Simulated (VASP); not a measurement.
# Tl (P1) in VASP: notebook

Runs on Tl. Level: PBE. Tasks: single point.

All numbers are computed with VASP 6.6.1; they aren't measurements. Logs are shortened: lines on timing, memory, paths and dates and some standing lists are left out, and cuts for length are marked.

**1. The cell of the first run**

The typed cell holds 7 atoms: a = 9.655 Å, b = 4.875 Å, c = 4.935 Å, α = 91.35°, β = 90.56°, γ = 89.96°.

**2. Single point, PBE**

File INCAR:

```
SYSTEM = Tl
PREC = Accurate
ENCUT = 400
EDIFF = 1E-6
ISMEAR = -1
SIGMA = 0.1
LREAL = .FALSE.
LASPH = .TRUE.
NELM = 120
ALGO = Normal
ISIF = 2
LWAVE = .FALSE.
LCHARG = .FALSE.
GGA = PE
NBANDS = 54
GGA_COMPAT = .FALSE.
```

File KPOINTS:

```
Automatic mesh
0
G
  2 3 3
  0 0 0
```

File POSCAR:

```
Tl
1.0
    9.6546690000      0.0031340000     -0.0475170000
    0.0015670000      4.8749340000     -0.0576520000
   -0.0237590000     -0.0576520000      4.9344230000
Tl
7
Direct
    0.5060298532      0.5232927127      0.5167615123
    0.2646673475      1.0011142955      0.5232703884
    0.7586122710      0.9976071458      0.4815701910
    0.2436774723      0.4934751868      0.0202707903
    0.7539604906      0.4987836312      0.0422395515
    0.0038737306      0.0095586209      0.9825988047
    0.5090147670      0.0040514395      0.9652527617
```

Potentials or basis: VASP PAW PBE potentials, release 64 (Tl_d).

The run is started by

```bash
$ cat potpaw_PBE.64/Tl_d/POTCAR > POTCAR
$ mpirun -np 1 vasp_std > vasp.out
```

OUTCAR:

```text
SYSTEM = Tl
   PREC = Accurate
   ENCUT = 400
   EDIFF = 1E-6
   ISMEAR = -1
   LREAL = .FALSE.
   LASPH = .TRUE.
   NELM = 120
   ISIF = 2
   GGA = PE

 ion  position               nearest neighbor table
   1  0.506  0.523  0.517-   7 3.19   2 3.29   5 3.37   3 3.37   7 3.40   2 3.45   4 3.51   5 3.52
                             3 3.54   4 3.57   7 3.63   7 3.67
   2  0.265  0.001  0.523-   7 3.20   1 3.29   4 3.40   6 3.40   1 3.45   4 3.47   4 3.50   4 3.53
                             7 3.64   6 3.65
   3  0.759  0.998  0.482-   5 3.22   5 3.30   1 3.37   6 3.41   7 3.41   6 3.43   7 3.49   1 3.54
                             5 3.65   5 3.73
   4  0.244  0.493  0.020-   6 3.31   2 3.40   6 3.43   2 3.47   2 3.50   1 3.51   7 3.51   2 3.53
                             1 3.57   7 3.59
   5  0.754  0.499  0.042-   3 3.22   3 3.30   1 3.37   7 3.39   6 3.40   7 3.44   6 3.49   1 3.52
                             3 3.65   3 3.73
   6  0.004  0.010  0.983-   4 3.31   5 3.40   2 3.40   3 3.41   4 3.43   3 3.43   5 3.49   2 3.65

   7  0.509  0.004  0.965-   1 3.19   2 3.20   5 3.39   1 3.40   3 3.41   5 3.44   3 3.49   4 3.51
                             4 3.59   1 3.63   2 3.64   1 3.67

  LATTYP: Found a triclinic cell.
 ALAT       =     4.9348169759
 B/A-ratio  =     0.9879343380
 C/A-ratio  =     1.9564629218
 COS(alpha) =     0.0007041968
 COS(beta)  =     0.0097395067
 COS(gamma) =     0.0235078726

  Lattice vectors:

 A1 = (   0.0237590000,   0.0576520000,  -4.9344230000)
 A2 = (   0.0015670000,   4.8749340000,  -0.0576520000)
 A3 = (   9.6546690000,   0.0031340000,  -0.0475170000)

Analysis of symmetry for initial positions (statically):
=====================================================================
 Subroutine PRICEL returns:
 Original cell was already a primitive cell.

 Routine SETGRP: Setting up the symmetry group for a
 triclinic supercell.

 Subroutine GETGRP returns: Found  1 space group operations
 (whereof  1 operations were pure point group operations)
 out of a pool of  2 trial point group operations.

The static configuration has the point symmetry C_1 .

Analysis of symmetry for dynamics (positions and initial velocities):
=====================================================================
 Subroutine PRICEL returns:
 Original cell was already a primitive cell.

 Routine SETGRP: Setting up the symmetry group for a
 triclinic supercell.

 Subroutine GETGRP returns: Found  1 space group operations
 (whereof  1 operations were pure point group operations)
 out of a pool of  2 trial point group operations.

The dynamic configuration has the point symmetry C_1 .

 Subroutine INISYM returns: Found  1 space group operations
 (whereof  1 operations are pure point group operations),
 and found     1 'primitive' translations

----------------------------------------------------------------------------------------

                                     Primitive cell

  volume of cell :     232.2053

  direct lattice vectors                    reciprocal lattice vectors
     9.654669000  0.003134000 -0.047517000     0.103579291 -0.000027400  0.000498409
     0.001567000  4.874934000 -0.057652000    -0.000054801  0.205159344  0.002396743
    -0.023759000 -0.057652000  4.934423000     0.000996797  0.002396743  0.202690742

  length of vectors
     9.654786439  4.875275142  4.934816976     0.103580494  0.205173351  0.202707363

  position of ions in fractional coordinates (direct lattice)
     0.506029853  0.523292713  0.516761512
     0.264667348  0.001114296  0.523270388
     0.758612271  0.997607146  0.481570191
     0.243677472  0.493475187  0.020270790
     0.753960491  0.498783631  0.042239552
     0.003873731  0.009558621  0.982598805
     0.509014767  0.004051440  0.965252762

  ion indices of the primitive-cell ions
   primitive index   ion index
                 1           1
                 2           2
                 3           3
                 4           4
                 5           5
                 6           6
                 7           7

----------------------------------------------------------------------------------------

 KPOINTS: Automatic mesh

Automatic generation of k-mesh.
 Grid dimensions read from file:
 generate k-points for:    2    3    3

 Generating k-lattice:

  Cartesian coordinates                     Fractional coordinates (reciprocal lattice)
     0.051789645 -0.000013700  0.000249204     0.500000000 -0.000000000  0.000000000
    -0.000018267  0.068386448  0.000798914    -0.000000000  0.333333333 -0.000000000
     0.000332266  0.000798914  0.067563581    -0.000000000  0.000000000  0.333333333

  Length of vectors
     0.051790247  0.068391117  0.067569121

  Shift w.r.t. Gamma in fractional coordinates (k-lattice)
     0.000000000  0.000000000  0.000000000

 Subroutine IBZKPT returns following result:
 ===========================================

 Found     10 irreducible k-points:

 Following reciprocal coordinates:
            Coordinates               Weight
  0.000000  0.000000  0.000000      1.000000
  0.500000  0.000000 -0.000000      1.000000
  0.000000  0.333333  0.000000      2.000000
  0.500000  0.333333  0.000000      2.000000
 -0.000000  0.000000  0.333333      2.000000
  0.500000  0.000000  0.333333      2.000000
 -0.000000  0.333333  0.333333      2.000000
  0.500000  0.333333  0.333333      2.000000
 -0.000000 -0.333333  0.333333      2.000000
  0.500000 -0.333333  0.333333      2.000000
   k-points           NKPTS =     10   k-points in BZ     NKDIM =     10   number of bands    NBANDS=     54
   number of dos      NEDOS =    301   number of ions     NIONS =      7
   total plane-waves  NPLWV =  65536
   dimension x,y,z NGX =    64 NGY =   32 NGZ =   32
   dimension x,y,z NGXF=   128 NGYF=   64 NGZF=   64
   ions per type =               7
   NGX,Y,Z   is equivalent  to a cutoff of  11.02, 10.91, 10.78 a.u.
   NGXF,Y,Z  is equivalent  to a cutoff of  22.04, 21.82, 21.56 a.u.
 SYSTEM =  Tl
   PREC   = accura    normal or accurate (medium, high low for compatibility)
   ISTART =      0    job   : 0-new  1-cont  2-samecut
   ICHARG =      2    charge: 1-file 2-atom 10-const
   ISPIN  =      1    spin polarized calculation?
   LNONCOLLINEAR =      F non collinear calculations
   LSORBIT =      F    spin-orbit coupling
   LASPH  =      T    aspherical Exc in radial PAW
   ENCUT  =  400.0 eV  29.40 Ry    5.42 a.u.  15.74  7.95  8.05*2*pi/ulx,y,z
   NELM   =    120;   NELMIN=  2; NELMDL= -5     # of ELM steps
   EDIFF  = 0.1E-05   stopping-criterion for ELM
   LREAL  =      F    real-space projection
   EDIFFG = 0.1E-04   stopping-criterion for IOM
   NSW    =      0    number of steps for IOM
   IBRION =     -1    ionic relax: 0-MD 1-quasi-New 2-CG
   NFREE  =      0    steps in history (QN), initial steepest desc. (CG)
   ISIF   =      2    stress and relaxation
   ISYM   =      2    0-nonsym 1-usesym 2-fastsym
   POTIM  = 0.5000    time-step for ionic-motion
   TEBEG  =    0.0;   TEEND  =   0.0 temperature during run
   PSTRESS=    0.0 pullay stress
   NELECT =      91.0000    total number of electrons
   NUPDOWN=      -1.0000    fix difference up-down
   EMIN   =  10.00;   EMAX   =-10.00  energy-range for DOS
   EFERMI =   0.00;   METHOD = LEGACY
   ISMEAR =    -1;   SIGMA  =   0.10  broadening in eV -4-tet -1-fermi 0-gaus
   EFERMI_NEDOS =   21; number of points for ismear=-14 and -15
   IALGO  =     38    algorithm
   IMIX   =      4    mixing-type and parameters
     AMIX     =   0.40;   BMIX     =  1.00
     AMIX_MAG =   1.60;   BMIX_MAG =  1.00
  volume/ion in A,a.u.               =      33.17       223.86
  Fermi-wavevector in a.u.,A,eV,Ry     =   1.198021  2.263932 19.527833  1.435255
  Thomas-Fermi vector in A             =   2.333921
   LORBIT       =      0    0 simple, 1 ext, 2 COOP (PROOUT), +10 PAW based schemes
   GGA     = PE    functional components
   LHFCALC =     F    Hartree Fock is set to
   AEXX    =    0.0000 exact exchange contribution
   IVDW    =     0    specifies the selected vdW correction
   LEPSILON=     F    determine dielectric tensor
   LRPA    =     F    only Hartree local field effects (RPA)
 non-spin polarized calculation
  energy-cutoff  :      400.00
  volume of cell :      232.21
 maximum number of plane-waves:      4236
 NGX is ok and might be reduce to    64

 number of electron      91.0000003 magnetization

 Free energy of the ion-electron system (eV)
  ---------------------------------------------------
  ext. energy  EPLUGINS =         0.00000000
  ---------------------------------------------------
  free energy    TOTEN  =       -15.05547983 eV

  energy without entropy =      -14.96609868  energy(sigma->0) =      -15.01078925

 E-fermi :   5.2406     XC(G=0):  -9.3466

 val. band max:        5.0403912592   @ k =   0.5000   0.0000   0.3333
 cond. band min:       5.3406882510   @ k =   0.5000   0.3333   0.0000
 fundamental gap:      0.3002969918
 Fermi energy:         5.2405952364

 k-point     1 :       0.0000    0.0000    0.0000
  band No.  band energies     occupation
      1      -6.7509      2.00000
      2      -6.7457      2.00000
      3      -6.7364      2.00000
      4      -6.7128      2.00000
      5      -6.6496      2.00000
      6      -6.5946      2.00000
[... 46 lines left out ...]
     53       9.2566      0.00000
     54       9.5303      0.00000

 k-point     2 :       0.5000    0.0000   -0.0000
  band No.  band energies     occupation
      1      -6.7304      2.00000
      2      -6.6941      2.00000
      3      -6.6781      2.00000
      4      -6.6614      2.00000
      5      -6.6459      2.00000
      6      -6.6403      2.00000
[... 46 lines left out ...]
     53       8.3305      0.00000
     54       8.7574      0.00000

 k-point     3 :       0.0000    0.3333    0.0000
  band No.  band energies     occupation
      1      -6.7150      2.00000
      2      -6.6206      2.00000
      3      -6.5925      2.00000
      4      -6.5689      2.00000
      5      -6.5491      2.00000
      6      -6.5338      2.00000
[... 46 lines left out ...]
     53       8.1257      0.00000
     54       8.3758      0.00000

 k-point     4 :       0.5000    0.3333    0.0000
  band No.  band energies     occupation
      1      -6.6438      2.00000
      2      -6.6351      2.00000
      3      -6.6225      2.00000
      4      -6.6051      2.00000
      5      -6.5659      2.00000
      6      -6.5352      2.00000
[... 46 lines left out ...]
     53       8.6497      0.00000
     54       9.0722      0.00000

 k-point     5 :      -0.0000    0.0000    0.3333
  band No.  band energies     occupation
      1      -6.7011      2.00000
      2      -6.6162      2.00000
      3      -6.6036      2.00000
      4      -6.5853      2.00000
      5      -6.5591      2.00000
      6      -6.5381      2.00000
[... 46 lines left out ...]
     53       8.0047      0.00000
     54       8.2148      0.00000

 k-point     6 :       0.5000    0.0000    0.3333
  band No.  band energies     occupation
      1      -6.6543      2.00000
      2      -6.6436      2.00000
      3      -6.6126      2.00000
      4      -6.6081      2.00000
      5      -6.5719      2.00000
      6      -6.5232      2.00000
[... 46 lines left out ...]
     53       8.9086      0.00000
     54       9.0243      0.00000

 k-point     7 :      -0.0000    0.3333    0.3333
  band No.  band energies     occupation
      1      -6.6192      2.00000
      2      -6.5990      2.00000
      3      -6.5805      2.00000
      4      -6.5590      2.00000
      5      -6.5400      2.00000
      6      -6.5284      2.00000
[... 46 lines left out ...]
     53       9.0023      0.00000
     54      10.3323      0.00000

 k-point     8 :       0.5000    0.3333    0.3333
  band No.  band energies     occupation
      1      -6.6428      2.00000
      2      -6.6074      2.00000
      3      -6.5853      2.00000
      4      -6.5609      2.00000
      5      -6.5336      2.00000
      6      -6.5169      2.00000
[... 46 lines left out ...]
     53       9.4766      0.00000
     54       9.9960      0.00000

 k-point     9 :      -0.0000   -0.3333    0.3333
  band No.  band energies     occupation
      1      -6.6378      2.00000
      2      -6.6223      2.00000
      3      -6.5963      2.00000
      4      -6.5640      2.00000
      5      -6.5571      2.00000
      6      -6.5327      2.00000
[... 46 lines left out ...]
     53       8.9793      0.00000
     54      10.2299      0.00000

 k-point    10 :       0.5000   -0.3333    0.3333
  band No.  band energies     occupation
      1      -6.6544      2.00000
      2      -6.6195      2.00000
      3      -6.6110      2.00000
      4      -6.5757      2.00000
      5      -6.5623      2.00000
      6      -6.5447      2.00000
[... 46 lines left out ...]
     53       9.5282      0.00000
     54       9.8633      0.00000

------------------------ aborting loop because EDIFF is reached ----------------------------------------

  FORCE on cell =-STRESS in cart. coord.  units (eV):
  Direction    XX          YY          ZZ          XY          YZ          ZX
  --------------------------------------------------------------------------------------
  -------------------------------------------------------------------------------------
  Total        0.1916155      1.5590674      1.2090893      0.0359108      1.0290590     -0.1107233
  in kB        1.3221147     10.7573008      8.3425109      0.2477781      7.1003327     -0.7639722
  external PRESSURE =       6.8073088 kB  Pullay stress =       0.0000000 kB

 VOLUME and BASIS-vectors are now :
 -----------------------------------------------------------------------------
  energy-cutoff  :      400.00
  volume of cell :      232.21
      direct lattice vectors                 reciprocal lattice vectors
     9.654669000  0.003134000 -0.047517000     0.103579291 -0.000027400  0.000498409
     0.001567000  4.874934000 -0.057652000    -0.000054801  0.205159344  0.002396743
    -0.023759000 -0.057652000  4.934423000     0.000996797  0.002396743  0.202690742

 POSITION                                       TOTAL-FORCE (eV/Angst)
 -----------------------------------------------------------------------------------
      4.87409      2.52281      2.49571         0.008765     -0.321784     -0.237992
      2.54285     -0.02391      2.56940        -0.257579      0.029536     -0.333183
      7.31427      4.83788      2.28271         0.020790      0.105764      0.293928
      2.35292      2.40525      0.06000         0.051024      0.145255      0.030176
      7.27902      2.43146      0.14385         0.195946      0.001201     -0.361888
      0.01407     -0.01004      4.84782        -0.081878     -0.094286      0.047932
      4.89144     -0.03430      4.73854         0.062932      0.134314      0.561027
 -----------------------------------------------------------------------------------
    total drift:                               -0.000364      0.000260     -0.000990

  FREE ENERGIE OF THE ION-ELECTRON SYSTEM (eV)
  ---------------------------------------------------
  free  energy   TOTEN  =       -15.0554798279 eV

  energy  without entropy=      -14.9660986790  energy(sigma->0) =      -15.01078925
```

It took 73 s on 1 thread of Intel Xeon 8481C, shared host; peak memory 0.26 GiB.

Results:

- Free energy: -15.0555 eV
- Pressure: 0.7 GPa
- Largest force: 0.580 eV/Å
- Band gap on the k mesh: zero (an odd number of electrons rules out a gap without spin polarisation)

Forces in eV/Å, atoms in the order of the input:
```
Tl   0.009 -0.322 -0.238
Tl  -0.258  0.030 -0.333
Tl   0.021  0.106  0.294
Tl   0.051  0.145  0.030
Tl   0.196  0.001 -0.362
Tl  -0.082 -0.094  0.048
Tl   0.063  0.134  0.561
```

Stress tensor (GPa, compression positive):
```
 0.13  0.02 -0.08
 0.02  1.08  0.71
-0.08  0.71  0.83
```

Levels at points of the mesh, in eV from the Fermi level:
```
           k point  band 42  band 43  band 44  band 45  band 46  band 47  band 48  band 49
(0.00, 0.00, 0.00)    -3.55    -1.40    -1.33    -1.20     0.29     0.53     1.19     1.40
(0.50, 0.00, 0.00)    -3.58    -1.19    -1.15    -0.49    -0.32     0.48     1.70     2.44
```

Caveat: the k points lie up to 0.43 Å⁻¹ apart, too coarse for converged energies and pressures of a metal; spin-orbit coupling is left out, which moves the levels of the heavy elements.

**3. Single point, PBE**

INCAR is that of step 2.

KPOINTS is that of step 2.

File POSCAR:

```
Tl
1.0
    9.6546690000      0.0031340000     -0.0475170000
    0.0015670000      4.8749340000     -0.0576520000
   -0.0237590000     -0.0576520000      4.9344230000
Tl
7
Direct
    0.5051066722      0.5224408193      0.5164524630
    0.2638242095      1.0025181597      0.5231854488
    0.7588707220      0.9959302210      0.4796606674
    0.2442009164      0.4939506618      0.0242871230
    0.7546201604      0.5004693218      0.0428934332
    0.0032867333      0.0106818842      0.9810202749
    0.5099266220      0.0018917594      0.9644645883
```

Potentials or basis: VASP PAW PBE potentials, release 64 (Tl_d).

The run is started by

```bash
$ cat potpaw_PBE.64/Tl_d/POTCAR > POTCAR
$ mpirun -np 1 vasp_std > vasp.out
```

Run time: 74 s. Hardware: 1 thread of Intel Xeon 8481C, shared host; peak memory 0.26 GiB.

The run converged. Its results:

- Free energy: -15.0527 eV
- Pressure: 0.7 GPa
- Largest force: 0.579 eV/Å
- Band gap on the k mesh: zero (an odd number of electrons rules out a gap without spin polarisation)

Forces in eV/Å, atoms in the order of the input:
```
Tl   0.037 -0.324 -0.235
Tl  -0.248  0.023 -0.302
Tl   0.015  0.132  0.319
Tl   0.042  0.140  0.000
Tl   0.178 -0.043 -0.378
Tl  -0.072 -0.087  0.042
Tl   0.048  0.159  0.555
```

Stress tensor (GPa, compression positive):
```
 0.11  0.04 -0.06
 0.04  1.09  0.74
-0.06  0.74  0.84
```

Levels at points of the mesh, in eV from the Fermi level:
| k point | band 41 | band 42 | band 43 | band 44 | band 45 | band 46 | band 47 | band 48 | band 49 | band 50 |
| --- | --- | --- | --- | --- | --- | --- | --- | --- | --- | --- |
| (0.00, 0.00, 0.00) | -3.57 | -3.55 | -1.40 | -1.31 | -1.20 | 0.28 | 0.53 | 1.18 | 1.40 | 2.32 |
| (0.50, 0.00, 0.00) | -3.66 | -3.58 | -1.18 | -1.14 | -0.50 | -0.32 | 0.48 | 1.70 | 2.42 | 2.65 |

Caveat: the k points lie up to 0.43 Å⁻¹ apart, too coarse for converged energies and pressures of a metal; spin-orbit coupling is left out, which moves the levels of the heavy elements.

The gap in the log of VASP goes by the Fermi energy; the results here count the filled bands.